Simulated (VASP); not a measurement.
# Al in VASP: further runs, part 2 of 2

VASP 6.6.1. Earlier steps stand in the parts before.

## 3. Single point, PBE

INCAR reads:

```
PREC = Accurate
ENCUT = 400
EDIFF = 1E-6
ISMEAR = -1
SIGMA = 0.08
LREAL = False
LASPH = True
NELM = 120
ALGO = Normal
ISIF = 2
LWAVE = False
LCHARG = False
LDIPOL = True
IDIPOL = 3
DIPOL = 0.5 0.5 0.500
GGA = PE
NBANDS = 14
GGA_COMPAT = False
NELMDL = -8
```

KPOINTS reads:

```
Automatic mesh
0
Gamma
  16 16 1
```

POSCAR reads:

```
Al
1.0
    2.8574853682      0.0000000000      0.0000000000
   -1.4287426841      2.4746549198      0.0000000000
    0.0000000000      0.0000000000     22.9994000000
Al
4
Direct
    0.0000000000      0.0000000000      0.3467818715
    0.3333333333      0.6666666667      0.4493921349
    0.6666666667      0.3333333333      0.5506078635
    0.0000000000      0.0000000000      0.6532181295
```

Potentials or basis: VASP PAW PBE potentials, release 64 (Al).

Run with:

```bash
$ cat potpaw_PBE.64/Al/POTCAR > POTCAR
$ mpirun -np 1 vasp_std > vasp.out
```

OUTCAR:

```text
PREC = Accurate
   ENCUT = 400
   EDIFF = 1E-6
   ISMEAR = -1
   LREAL = False
   LASPH = True
   NELM = 120
   ISIF = 2
   GGA = PE
   NELMDL = -8

 ion  position               nearest neighbor table
   1  0.000  0.000  0.347-   2 2.88   2 2.88   2 2.88
   2  0.333  0.667  0.449-   3 2.85   3 2.85   3 2.85   1 2.88   1 2.88   1 2.88
   3  0.667  0.333  0.551-   2 2.85   2 2.85   2 2.85   4 2.88   4 2.88   4 2.88
   4  0.000  0.000  0.653-   3 2.88   3 2.88   3 2.88

  LATTYP: Found a hexagonal cell.
 ALAT       =     2.8574853682
 C/A-ratio  =     8.0488251159

  Lattice vectors:

 A1 = (   2.8574853682,   0.0000000000,   0.0000000000)
 A2 = (  -1.4287426841,   2.4746549198,   0.0000000000)
 A3 = (   0.0000000000,   0.0000000000,  22.9994000000)

Analysis of symmetry for initial positions (statically):
=====================================================================
 Subroutine PRICEL returns:
 Original cell was already a primitive cell.

 Routine SETGRP: Setting up the symmetry group for a
 hexagonal supercell.

 Subroutine GETGRP returns: Found 12 space group operations
 (whereof 12 operations were pure point group operations)
 out of a pool of 24 trial point group operations.
[... 574 lines left out ...]
      4      -1.6803      2.00000
      5       0.5023      1.98824
      6       0.9801      0.60203
      7       1.8437      0.00002
      8       2.1533      0.00000
      9       3.0100      0.00000
     10       3.3780      0.00000
     11       4.0233      0.00000
     12       4.7902      0.00000
     13       5.6314      0.00000
     14       6.3940      0.00000

 [... further k-points ...]

------------------------ aborting loop because EDIFF is reached ----------------------------------------

 vacuum level on the upper side and lower side of the slab       (xc-potential included)        -0.619        -0.619

  FORCE on cell =-STRESS in cart. coord.  units (eV):
  Direction    XX          YY          ZZ          XY          YZ          ZX
  --------------------------------------------------------------------------------------
  -------------------------------------------------------------------------------------
  Total       -1.3116486     -1.3116486     -0.0053860      0.0000000     -0.0000000      0.0000000
  in kB      -12.9214993    -12.9214993     -0.0530597      0.0000000     -0.0000000      0.0000000
  external PRESSURE =      -8.6320194 kB  Pullay stress =       0.0000000 kB

 VOLUME and BASIS-vectors are now :
 -----------------------------------------------------------------------------
  energy-cutoff  :      400.00
  volume of cell :      162.64
      direct lattice vectors                 reciprocal lattice vectors
     2.857485368  0.000000000  0.000000000     0.349958047  0.202048373  0.000000000
    -1.428742684  2.474654920  0.000000000     0.000000000  0.404096746  0.000000000
     0.000000000  0.000000000 22.999400000     0.000000000  0.000000000  0.043479395

 POSITION                                       TOTAL-FORCE (eV/Angst)
 -----------------------------------------------------------------------------------
      0.00000      0.00000      7.97577         0.000000     -0.000000      0.000685
     -0.00000      1.64977     10.33575        -0.000000      0.000000     -0.001798
      1.42874      0.82488     12.66365         0.000000     -0.000000      0.001798
      0.00000      0.00000     15.02363        -0.000000     -0.000000     -0.000685
 -----------------------------------------------------------------------------------
    total drift:                               -0.000000      0.000000      0.000001

  FREE ENERGIE OF THE ION-ELECTRON SYSTEM (eV)
  ---------------------------------------------------
  free  energy   TOTEN  =       -14.2582324934 eV

  energy  without entropy=      -14.2202164546  energy(sigma->0) =      -14.23922447

 vacuum level on the upper side and lower side of the slab         4.554         4.554
```

OSZICAR:

```text
N       E                     dE             d eps       ncg     rms          rms(c)
DAV:   1     0.204008558313E+02    0.20401E+02   -0.34475E+03   840   0.500E+02
DAV:   2    -0.135340452956E+02   -0.33935E+02   -0.31651E+02  1188   0.906E+01
[... 11 lines left out ...]
DAV:  14    -0.142575358062E+02   -0.21587E-04   -0.41396E-04  1050   0.809E-02    0.276E-02
DAV:  15    -0.142577130718E+02   -0.17727E-03   -0.31467E-04   984   0.596E-02    0.188E-02
DAV:  16    -0.142579957916E+02   -0.28272E-03   -0.13426E-04   962   0.430E-02    0.831E-03
DAV:  17    -0.142581668766E+02   -0.17108E-03   -0.32536E-05   930   0.224E-02    0.856E-03
DAV:  18    -0.142581910761E+02   -0.24200E-04   -0.29982E-06  1056   0.791E-03    0.478E-03
DAV:  19    -0.142582318935E+02   -0.40817E-04   -0.14373E-05   962   0.997E-03    0.580E-03
DAV:  20    -0.142582324934E+02   -0.59990E-06   -0.23071E-07   912   0.254E-03
   1 F= -.14258232E+02 E0= -.14239224E+02  d E =-.380160E-01
```

Wall time 2.2 min (1 thread of Intel Xeon 8481C, shared host); peak memory 0.23 GiB.

Results:

```
Free energy            : -14.2582 eV
Band gap on the k mesh : zero (bands 6 and 7 overlap by 2.45 eV)
```

Levels at points of the mesh, in eV from the Fermi level:
```tsv
k point	band 2	band 3	band 4	band 5	band 6	band 7	band 8	band 9	band 10	band 11
(0.00, 0.00, 0.00)	-9.72	-8.13	-5.93	-3.44	-0.58	2.02	3.59	3.87	5.16	5.49
(0.50, 0.00, 0.00)	-4.85	-3.89	-3.86	-2.55	-1.97	-0.12	0.04	2.07	2.41	4.78
```

## 4. Single point, PBE

INCAR reads:

```
  ALGO = Normal
  DIPOL = 0.5 0.5 0.500
  EDIFF = 1E-6
  EFIELD = -0.3
  ENCUT = 400
  GGA = PE
  GGA_COMPAT = False
  IDIPOL = 3
  ISIF = 2
  ISMEAR = -1
  LASPH = True
  LCHARG = False
  LDIPOL = True
  LREAL = False
  LWAVE = False
  NBANDS = 14
  NELM = 120
  NELMDL = -8
  PREC = Accurate
  SIGMA = 0.08
```

KPOINTS reads:

```
k-points
0
Gamma
  16 16 1
```

POSCAR is that of step 3.

Run with:

```bash
$ cat potpaw_PBE.64/Al/POTCAR > POTCAR
$ mpirun -np 1 vasp_std > vasp.out
```

It took 60 s on 1 thread of Intel Xeon 8481C, shared host; peak memory 0.23 GiB.

It converged, with:

| Property | Result |
| --- | --- |
| Free energy | -14.2769 eV |
| Largest force | 0.004 eV/Å |
| Band gap on the k mesh | zero (bands 6 and 7 overlap by 2.45 eV) |

Forces in eV/Å, atoms in the order of the input:
```
Al   0.000  0.000  0.001
Al   0.000  0.000 -0.004
Al   0.000  0.000 -0.001
Al   0.000  0.000  0.004
```

Levels at points of the mesh, in eV from the Fermi level:
```
           k point  band 3  band 4  band 5  band 6  band 7  band 8  band 9  band 10
(0.00, 0.00, 0.00)   -8.13   -5.93   -3.44   -0.58    1.96    3.04    3.96     5.10
(0.50, 0.00, 0.00)   -3.89   -3.86   -2.55   -1.97   -0.12    0.04    2.07     2.41
```

## 5. The runs side by side

```tsv
dipole correction	electric field (eV/Å)	gap on the mesh (eV)
no	-	none
yes	-	none
yes	-0.3 eV/Å	none
```

Alike in all rows: task single point; level PBE; potentials or basis VASP PAW PBE potentials, release 64 (Al); no spin polarisation; cell as given; k mesh 16 × 16 × 1; cutoff (eV) 400; smearing fermi-dirac 0.08 eV.

Caveats: there is no dipole correction, which matters where the two faces differ (at least some runs).

Absolute energies hang on the potentials; compare differences alone.
